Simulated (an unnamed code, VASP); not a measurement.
## One calculation of CsCl, two programs

Contents of POSCAR:

```
CsCl
1.0
    4.1368324570      0.0000000000      0.0000000000
    0.0000000000      4.1368324570      0.0000000000
    0.0000000000      0.0000000000      4.1368324570
Cs Cl
1 1
Direct
    0.0000000000      0.0000000000      0.0000000000
    0.5000000000      0.5000000000      0.5000000000
```

The input INCAR.step1:

```
SYSTEM = CsCl
PREC = Accurate
ENCUT = 550
ISMEAR = -5
SIGMA = 0.1
LREAL = .FALSE.
LASPH = .TRUE.
NELM = 120
NBANDS = 15
GGA = PE
ALGO = Normal
EDIFF = 1E-5
LWAVE = .TRUE.
LCHARG = .FALSE.
GGA_COMPAT = .FALSE.
```

The input INCAR.step2:

```
SYSTEM = CsCl
PREC = Accurate
ENCUT = 550
EDIFF = 1E-6
ISMEAR = -5
SIGMA = 0.1
LREAL = .FALSE.
LASPH = .TRUE.
NELM = 120
ALGO = Normal
ISIF = 2
LWAVE = .FALSE.
LCHARG = .TRUE.
METAGGA = R2SCAN
LMIXTAU = .TRUE.
LELF = .TRUE.
LVHAR = .TRUE.
NBANDS = 15
ISTART = 1
GGA_COMPAT = .FALSE.
```

File KPOINTS:

```
Automatic mesh
0
G
  4 4 4
  0 0 0
```

Input for the unnamed code:

```yaml
crystal:
  lattice:
    - [4.136832457, 0.0, 0.0]
    - [0.0, 4.136832457, 0.0]
    - [0.0, 0.0, 4.136832457]
  atoms:
    - { symbol: Cs, position: [0.0, 0.0, 0.0] }
    - { symbol: Cl, position: [0.5, 0.5, 0.5] }
kpoints:
  mp_grid: { grid: [4, 4, 4] }
hamiltonian:
  xc: r2scan
scf:
  occupations: { method: tetrahedron }
  n_extra_bands: 4
output:
  forces: true
  stress: true
  eigenvalues: true
```

Alike in both runs: task single point; functional r2SCAN; k mesh 4 × 4 × 4; occupations tetrahedron; no spin polarisation.

|  | VASP | unnamed code |
| --- | --- | --- |
| version | VASP 6.6.1 | unnamed code |
| potentials or method | VASP PAW PBE potentials, release 64 (Cs_sv, Cl) | plane waves |
| plane-wave cutoff (eV) | 550 | 500 |
| valence electrons in the cell | 16 | 16 |

```tsv
	VASP	unnamed code	unnamed code less VASP
gap on the k mesh at the Fermi level (eV)	5.91	5.91	+0.004
pressure (GPa)	0.1	0.1	-0.04
```

VASP's potentials were made for PBE, not for r2SCAN. With one functional, cell and mesh, what is left measures potentials, basis and numerics. The unnamed code's warnings: band table not solved further, tetrahedron derivatives may miss energy slope.

Neither program's run includes spin-orbit coupling.

Cost of the runs:

- unnamed code: 0.76 s of wall time on 4 threads of an Arm Neoverse V2, started by `dft run input.yaml --threads 4 --pin off --max-ram 5529MiB --backend cpu --events-out ev --progress --plain --runs-dir out`.

Each run was timed once on a host shared with other jobs, which can slow it. A time includes anything else that the run computed. The unnamed code was a development build. These times show the scale of the cost.
